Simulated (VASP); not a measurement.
# Si16O (a cell with a defect) in VASP: molecular dynamics with PBEsol

Aim: the molecular dynamics of Si16O (a cell with a defect) with PBEsol.

All numbers are computed with VASP 6.6.1; they aren't measurements. Logs are shortened: lines on timing, memory, paths and dates and some standing lists are left out, and cuts for length are marked.

## (1) The cell of the first run

The cell holds a defect, 17 atoms: a = 7.679 Å, b = 7.679 Å, c = 7.679 Å, α = 60.00°, β = 60.00°, γ = 60.00°.

## (2) Molecular dynamics, PBEsol, collinear spin, zero start

INCAR reads:

```
SYSTEM = Si16O
PREC = Accurate ; ENCUT = 520
EDIFF = 1E-5 ; ISMEAR = -1
SIGMA = 0.05 ; LREAL = Auto
LASPH = .TRUE. ; NELM = 150
ALGO = Fast ; ISIF = 2
LWAVE = .FALSE. ; LCHARG = .FALSE.
ISPIN = 2 ; MAGMOM = 0 0 0 0 0 0 0 0 0 0 0 0 0 0 0 0 0
LORBIT = 11 ; GGA = PS
NBANDS = 53 ; IBRION = 0
NSW = 40 ; POTIM = 1.5
TEBEG = 600.0 ; TEEND = 600.0
ISYM = 0 ; NELMIN = 4
RANDOM_SEED = 223647 0 0 ; MDALGO = 3
LANGEVIN_GAMMA = 10 10 ; KPAR = 2
NCORE = 2
```

KPOINTS reads:

```
regular mesh
0
G
  2 2 2
  0 0 0
```

POSCAR reads:

```
Si16O
1.0
    0.0000000000      5.4300000000      5.4300000000
    5.4300000000      0.0000000000      5.4300000000
    5.4300000000      5.4300000000      0.0000000000
Si O
16 1
Direct
    0.0089925400      0.0097796700     -0.0282970600
    0.1201794000      0.1203581000      0.1257998900
   -0.0217094000     -0.0221586300      0.4961455100
    0.1332174300      0.1338270600      0.5993583700
    0.0117369000      0.4938652600      0.0005168000
    0.1199435000      0.6340393300      0.1256530700
   -0.0220298000      0.5474482700      0.4959935400
    0.1583000100      0.6054212100      0.6304230700
    0.4938336000      0.0122386200     -0.0001476600
    0.6332468700      0.1206418300      0.1257479600
    0.5474688000     -0.0219721500      0.4959600100
    0.6057165600      0.1585643900      0.6296707700
    0.4935368300      0.4941505100      0.0000474500
    0.6385192700      0.6388983100      0.0837044800
    0.5138571100      0.5145111100      0.4568403500
    0.6055111000      0.6054474200      0.6299396100
    0.8280769800      0.8278703000      0.5157432100
```

Potentials or basis: VASP PAW PBE potentials, release 64 (Si, O).

Started as:

```bash
> cat potpaw_PBE.64/Si/POTCAR potpaw_PBE.64/O/POTCAR > POTCAR
> mpirun -np 4 vasp_std > vasp.out
```

OUTCAR:

```text
SYSTEM = Si16O
   PREC = Accurate
   ENCUT = 520
   EDIFF = 1E-5
   ISMEAR = -1
   LREAL = Auto
   LASPH = .TRUE.
   NELM = 150
   ISIF = 2
   ISPIN = 2
   LORBIT = 11
   GGA = PS
   IBRION = 0
   NSW = 40
   POTIM = 1.5
   TEBEG = 600.0
   ISYM = 0
   NELMIN = 4

 ion  position               nearest neighbor table
   1  0.009  0.010  0.972-   4 2.33   6 2.36  10 2.36   2 2.36
   2  0.120  0.120  0.126-   3 2.34   5 2.34   9 2.35   1 2.36
   3  0.978  0.978  0.496-  17 1.91   2 2.34   8 2.38  12 2.38   4 2.61
   4  0.133  0.134  0.599-   1 2.33   7 2.60   3 2.61  11 2.61
   5  0.012  0.494  0.001-   8 2.33   2 2.34   6 2.35  14 2.36
   6  0.120  0.634  0.126-   7 2.33   5 2.35  13 2.35   1 2.36
   7  0.978  0.547  0.496-  17 1.91   6 2.33  16 2.38   8 2.38   4 2.60
   8  0.158  0.605  0.630-  15 2.26   5 2.33   3 2.38   7 2.38  17 2.55
   9  0.494  0.012  1.000-  12 2.33   2 2.35  10 2.35  14 2.36
  10  0.633  0.121  0.126-  11 2.33  13 2.35   9 2.35   1 2.36
  11  0.547  0.978  0.496-  17 1.91  10 2.33  12 2.38  16 2.38   4 2.61
  12  0.606  0.159  0.630-  15 2.26   9 2.33  11 2.38   3 2.38  17 2.55
  13  0.494  0.494  0.000-  16 2.33  10 2.35   6 2.35  14 2.36
  14  0.639  0.639  0.084-  15 2.34   5 2.36   9 2.36  13 2.36
  15  0.514  0.515  0.457-   8 2.26  16 2.26  12 2.26  14 2.34
  16  0.606  0.605  0.630-  15 2.26  13 2.33   7 2.38  11 2.38  17 2.56
  17  0.828  0.828  0.516-   7 1.91   3 1.91  11 1.91   8 2.55  12 2.55  16 2.56

IMPORTANT INFORMATION: All symmetrisations will be switched off!
NOSYMM: (Re-)initialisation of all symmetry stuff for point group C_1.

----------------------------------------------------------------------------------------

                                     Primitive cell

  volume of cell :     320.2060

  direct lattice vectors                    reciprocal lattice vectors
     0.000000000  5.430000000  5.430000000    -0.092081031  0.092081031  0.092081031
     5.430000000  0.000000000  5.430000000     0.092081031 -0.092081031  0.092081031
     5.430000000  5.430000000  0.000000000     0.092081031  0.092081031 -0.092081031

  length of vectors
     7.679179644  7.679179644  7.679179644     0.159489025  0.159489025  0.159489025

  position of ions in fractional coordinates (direct lattice)
     0.008992540  0.009779670  0.971702940
     0.120179400  0.120358100  0.125799890
     0.978290600  0.977841370  0.496145510
     0.133217430  0.133827060  0.599358370
     0.011736900  0.493865260  0.000516800
     0.119943500  0.634039330  0.125653070
[... 9 lines left out ...]
     0.605511100  0.605447420  0.629939610
     0.828076980  0.827870300  0.515743210

  ion indices of the primitive-cell ions
   primitive index   ion index
                 1           1
                 2           2
                 3           3
                 4           4
                 5           5
                 6           6
[... 9 lines left out ...]
                16          16
                17          17

----------------------------------------------------------------------------------------

 KPOINTS: regular mesh

Automatic generation of k-mesh.
 Grid dimensions read from file:
 generate k-points for:    2    2    2

 Generating k-lattice:

  Cartesian coordinates                     Fractional coordinates (reciprocal lattice)
    -0.046040516  0.046040516  0.046040516     0.500000000  0.000000000  0.000000000
     0.046040516 -0.046040516  0.046040516     0.000000000  0.500000000  0.000000000
     0.046040516  0.046040516 -0.046040516     0.000000000  0.000000000  0.500000000

  Length of vectors
     0.079744512  0.079744512  0.079744512

  Shift w.r.t. Gamma in fractional coordinates (k-lattice)
     0.000000000  0.000000000  0.000000000

 Subroutine IBZKPT returns following result:
 ===========================================

 Found      8 irreducible k-points:

 Following reciprocal coordinates:
            Coordinates               Weight
  0.000000  0.000000  0.000000      1.000000
  0.500000  0.000000  0.000000      1.000000
  0.000000  0.500000  0.000000      1.000000
  0.000000  0.000000  0.500000      1.000000
  0.500000  0.500000  0.500000      1.000000
  0.500000  0.500000  0.000000      1.000000
  0.000000  0.500000  0.500000      1.000000
  0.500000  0.000000  0.500000      1.000000
   k-points           NKPTS =      8   k-points in BZ     NKDIM =      8   number of bands    NBANDS=     53
   number of dos      NEDOS =    301   number of ions     NIONS =     17
   total plane-waves  NPLWV = 216000
   dimension x,y,z NGX =    60 NGY =   60 NGZ =   60
   dimension x,y,z NGXF=   120 NGYF=  120 NGZF=  120
   ions per type =              16   1
   NGX,Y,Z   is equivalent  to a cutoff of  12.99, 12.99, 12.99 a.u.
   NGXF,Y,Z  is equivalent  to a cutoff of  25.98, 25.98, 25.98 a.u.
 SYSTEM =  Si16O
   PREC   = accura    normal or accurate (medium, high low for compatibility)
   ISTART =      0    job   : 0-new  1-cont  2-samecut
   ICHARG =      2    charge: 1-file 2-atom 10-const
   ISPIN  =      2    spin polarized calculation?
   LNONCOLLINEAR =      F non collinear calculations
   LSORBIT =      F    spin-orbit coupling
   LASPH  =      T    aspherical Exc in radial PAW
   ENCUT  =  520.0 eV  38.22 Ry    6.18 a.u.  14.28 14.28 14.28*2*pi/ulx,y,z
   NELM   =    150;   NELMIN=  4; NELMDL= -5     # of ELM steps
   EDIFF  = 0.1E-04   stopping-criterion for ELM
   LREAL  =      T    real-space projection
   EDIFFG = 0.1E-03   stopping-criterion for IOM
   NSW    =     40    number of steps for IOM
   IBRION =      0    ionic relax: 0-MD 1-quasi-New 2-CG
   NFREE  =      0    steps in history (QN), initial steepest desc. (CG)
   ISIF   =      2    stress and relaxation
   ISYM   =      0    0-nonsym 1-usesym 2-fastsym
   POTIM  = 1.5000    time-step for ionic-motion
   TEBEG  =  600.0;   TEEND  = 600.0 temperature during run
   PSTRESS=    0.0 pullay stress
   NELECT =      70.0000    total number of electrons
   NUPDOWN=      -1.0000    fix difference up-down
   EMIN   =  10.00;   EMAX   =-10.00  energy-range for DOS
   EFERMI =   0.00;   METHOD = LEGACY
   ISMEAR =    -1;   SIGMA  =   0.05  broadening in eV -4-tet -1-fermi 0-gaus
   EFERMI_NEDOS =   21; number of points for ismear=-14 and -15
   IALGO  =     68    algorithm
   IMIX   =      4    mixing-type and parameters
     AMIX     =   0.40;   BMIX     =  1.00
     AMIX_MAG =   1.60;   BMIX_MAG =  1.00
  volume/ion in A,a.u.               =      18.84       127.11
  Fermi-wavevector in a.u.,A,eV,Ry     =   0.986199  1.863645 13.232857  0.972588
  Thomas-Fermi vector in A             =   2.117562
   LORBIT       =     11    0 simple, 1 ext, 2 COOP (PROOUT), +10 PAW based schemes
   GGA     = PS    functional components
   LHFCALC =     F    Hartree Fock is set to
   AEXX    =    0.0000 exact exchange contribution
   IVDW    =     0    specifies the selected vdW correction
   LEPSILON=     F    determine dielectric tensor
   LRPA    =     F    only Hartree local field effects (RPA)
 molecular dynamics for ions
 spin polarized calculation
 RMM-DIIS sequential band-by-band and
  energy-cutoff  :      520.00
  volume of cell :      320.21
 maximum number of plane-waves:      8646
 NGX is ok and might be reduce to    60

--------------------------------------- Ionic step        1  -------------------------------------------

 number of electron      70.0000001 magnetization       0.0000083

 number of electron      70.0000001 magnetization      -0.0000042

 Free energy of the ion-electron system (eV)
  ---------------------------------------------------
  ext. energy  EPLUGINS =         0.00000000
  ---------------------------------------------------
  free energy    TOTEN  =       -96.24809704 eV

  energy without entropy =      -96.22421451  energy(sigma->0) =      -96.23615578

------------------------ aborting loop because EDIFF is reached ----------------------------------------

  FORCE on cell =-STRESS in cart. coord.  units (eV):
  Direction    XX          YY          ZZ          XY          YZ          ZX
  --------------------------------------------------------------------------------------
  -------------------------------------------------------------------------------------
  Total        3.0363528      3.0236503      3.0207446      0.6860825     -0.7121825     -0.7111044
  in kB       15.1926429     15.1290851     15.1145461      3.4328708     -3.5634643     -3.5580697
  external PRESSURE =      15.1454247 kB  Pullay stress =       0.0000000 kB
[... 162 lines left out ...]
  ENERGY OF THE ELECTRON-ION-THERMOSTAT SYSTEM (eV)
  ---------------------------------------------------
% ion-electron   TOTEN  =       -96.200791  see above
  kinetic energy EKIN   =         1.300501
  kin. lattice  EKIN_LAT=         0.000000  (temperature  591.83 K)
  nose potential ES     =         0.000000
  nose kinetic   EPS    =         0.000000
  ---------------------------------------------------
  total energy   ETOTAL =       -94.900289 eV

[... ionic steps 4 to 37 ...]

--------------------------------------- Ionic step       38  -------------------------------------------

 number of electron      70.0000000 magnetization       0.0000029

 number of electron      70.0000000 magnetization      -0.0000017
[... 123 lines left out ...]
 number of electron      70.0000001 magnetization       0.0000020

 number of electron      70.0000001 magnetization      -0.0000011

 Free energy of the ion-electron system (eV)
  ---------------------------------------------------
  ext. energy  EPLUGINS =         0.00000000
  ---------------------------------------------------
  free energy    TOTEN  =       -95.31202490 eV

  energy without entropy =      -95.30217766  energy(sigma->0) =      -95.30710128

 E-fermi :   6.1731     XC(G=0):  -9.7027

 val. band max:        6.0614552182   @ k =   0.0000   0.0000   0.0000
 cond. band min:       6.3093369241   @ k =   0.0000   0.0000   0.5000
 fundamental gap:      0.2478817059
 Fermi energy:         6.1731358056

 spin component 1

 k-point     1 :       0.0000    0.0000    0.0000
  band No.  band energies     occupation
      1     -14.5115      1.00000
      2      -5.8241      1.00000
      3      -4.4074      1.00000
      4      -4.3006      1.00000
      5      -3.8068      1.00000
      6      -3.2708      1.00000
[... 389 lines left out ...]
     46      10.1724      0.00000
     47      10.2282      0.00000
 Fermi energy:         6.1731358056

 spin component 2

 k-point     1 :       0.0000    0.0000    0.0000
  band No.  band energies     occupation
      1     -14.5115      1.00000
      2      -5.8241      1.00000
      3      -4.4074      1.00000
      4      -4.3006      1.00000
      5      -3.8067      1.00000
      6      -3.2708      1.00000
[... 389 lines left out ...]
     46      10.1724      0.00000
     47      10.2282      0.00000
 [bands above 47 left out]

------------------------ aborting loop because EDIFF is reached ----------------------------------------

  FORCE on cell =-STRESS in cart. coord.  units (eV):
  Direction    XX          YY          ZZ          XY          YZ          ZX
  --------------------------------------------------------------------------------------
  -------------------------------------------------------------------------------------
  Total        3.7274267      4.5704182      6.1523854      1.0448377     -1.2841977     -0.4135896
  in kB       18.6504884     22.8684663     30.7839701      5.2279320     -6.4255894     -2.0694298
  external PRESSURE =      24.1009749 kB  Pullay stress =       0.0000000 kB
[... 38 lines left out ...]
  ENERGY OF THE ELECTRON-ION-THERMOSTAT SYSTEM (eV)
  ---------------------------------------------------
% ion-electron   TOTEN  =       -95.312025  see above
  kinetic energy EKIN   =         0.719140
  kin. lattice  EKIN_LAT=         0.000000  (temperature  327.26 K)
  nose potential ES     =         0.000000
  nose kinetic   EPS    =         0.000000
  ---------------------------------------------------
  total energy   ETOTAL =       -94.592885 eV

 total charge

# of ion       s       p       d       tot
------------------------------------------
    1        0.748   0.969   0.000   1.717
    2        0.752   0.905   0.000   1.657
    3        0.750   0.863   0.000   1.614
    4        0.811   0.816   0.000   1.628
    5        0.746   0.968   0.000   1.714
    6        0.751   0.938   0.000   1.689
[... 9 lines left out ...]
   16        0.776   0.946   0.000   1.722
   17        1.600   3.444   0.000   5.044
--------------------------------------------------
tot         13.684  18.284   0.000  31.968

 magnetization (x)

# of ion       s       p       d       tot
------------------------------------------
    1        0.000   0.000   0.000   0.000
    2        0.000  -0.000   0.000  -0.000
    3        0.000  -0.000   0.000   0.000
    4        0.000  -0.000   0.000  -0.000
    5       -0.000  -0.000   0.000  -0.000
    6        0.000   0.000   0.000   0.000
[... 9 lines left out ...]
   16        0.000   0.000   0.000   0.000
   17        0.000   0.000   0.000   0.000
--------------------------------------------------
tot          0.000  -0.000   0.000  -0.000
```

It took 29 min on 4 MPI ranks of Oxide Virtual Turin-like, shared host; peak memory 0.59 GiB.

What came out:

```yaml
Valence_electrons_inside_the_program's_atomic_spheres: Si 1.72, 1.66, 1.61, 1.63, 1.71, 1.69, 1.73, 1.68, 1.60, 1.67 (each value once); O 5.04
```

Caveat: the k points lie up to 0.50 Å⁻¹ apart; the PAW data sets were made with another functional, which shifts forces and pressure a little.
